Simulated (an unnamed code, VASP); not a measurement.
## One calculation of KMo2, two programs

File INCAR:

```
ALGO     = Fast           # electronic algorithm
EDIFF    = 1E-6           # SCF threshold, eV
EDIFFG   = -0.01          # ionic threshold
ENCUT    = 600            # plane-wave cutoff, eV
GGA      = PE             # functional
IBRION   = 2              # ionic algorithm
ISIF     = 3              # what is computed and relaxed
ISMEAR   = 0              # smearing method
LASPH    = True           # aspherical terms in the spheres
LCHARG   = False          # write CHGCAR
LREAL    = False          # projectors in reciprocal space
LWAVE    = False          # write WAVECAR
NELM     = 80             # most SCF steps
NSW      = 100            # ionic steps
PREC     = Accurate       # precision mode
SIGMA    = 0.1            # smearing width, eV
```

Contents of KPOINTS:

```
k-points
0
Gamma
  12 12 12
```

Contents of POSCAR:

```
KMo2
1.0
    0.0000000000      3.1736196350      3.1736196350
    3.1736196350      0.0000000000      3.1736196350
    3.1736196350      3.1736196350      0.0000000000
K Mo
1 2
Direct
    0.0000000000      0.0000000000      0.0000000000
    0.2500000000      0.2500000000      0.2500000000
    0.7500000000      0.7500000000      0.7500000000
```

Input for the unnamed code:

```yaml
crystal:
  lattice:
    - [0.0, 3.173619635, 3.173619635]
    - [3.173619635, 0.0, 3.173619635]
    - [3.173619635, 3.173619635, 0.0]
  atoms:
    - { symbol: K, position: [0.0, 0.0, 0.0] }
    - { symbol: Mo, position: [0.25, 0.25, 0.25] }
    - { symbol: Mo, position: [0.75, 0.75, 0.75] }
basis:
  ecutwfc: 420
kpoints:
  mp_grid: { grid: [12, 12, 12] }
hamiltonian:
  xc: pbe
scf:
  occupations: { method: gaussian, width: 0.1 }
output:
  forces: true
  stress: true
  eigenvalues: true
  write_density: true
  write_potential: true
  elf: true
  volumetric_format: npy
relax:
  adjacent_minimum: "off"
  f_tol: 0.01
  max_steps: 80
  cell: { stress_tol: 0.05 }
```

Change from the starting cell: species swapped into the Al2Pt type (Fm-3m, No. 225).

Alike in both runs: task relaxation of cell and atoms; functional PBE; k mesh 12 × 12 × 12; occupations gaussian, width 0.1 eV; no spin polarisation.

|  | VASP | unnamed code |
| --- | --- | --- |
| version | VASP 6.6.1 | unnamed code |
| potentials or method | VASP PAW PBE potentials, release 64 (K_sv, Mo_sv) | scalar-relativistic, plane waves, PAW |
| plane-wave cutoff (eV) | 600 | 420 |
| valence electrons in the cell | 37 | 37 |

The unnamed code gave:

| Quantity | Value |
| --- | --- |
| gap on the k mesh at the Fermi level, each at its own relaxed structure (eV) | none |
| relaxed volume (Å³/atom) | 21.38 |
| relaxed length of the cell vector where the two differ most in proportion (Å) | 4.493 |

Q: Estimate VASP's values.

A: gap on the k mesh at the Fermi level, each at its own relaxed structure (eV): none; relaxed volume (Å³/atom): 21.55; relaxed length of the cell vector where the two differ most in proportion (Å): 4.505.

A gap of «none» marks a metal or a gap that the smearing closes.

Run times:

|  | unnamed code | VASP |
| --- | --- | --- |
| wall time | 19 s | not given |
| run on | 1 thread | 1 core |
| processor | Arm Neoverse V1 | Intel Xeon 6975P-C (Granite Rapids) |
| launch command | `dft run input.yaml --threads 1 --pin off --max-ram 2048MiB --backend cpu --events-out ev --progress --plain --runs-dir out` | `mpirun -np 1 vasp_std > vasp.out` |

Each time is that of a single run on a host shared with other jobs, which can slow it. The unnamed code's time covers its whole relaxation, of 3 steps. The unnamed code was a development build. These times show the scale of the cost.
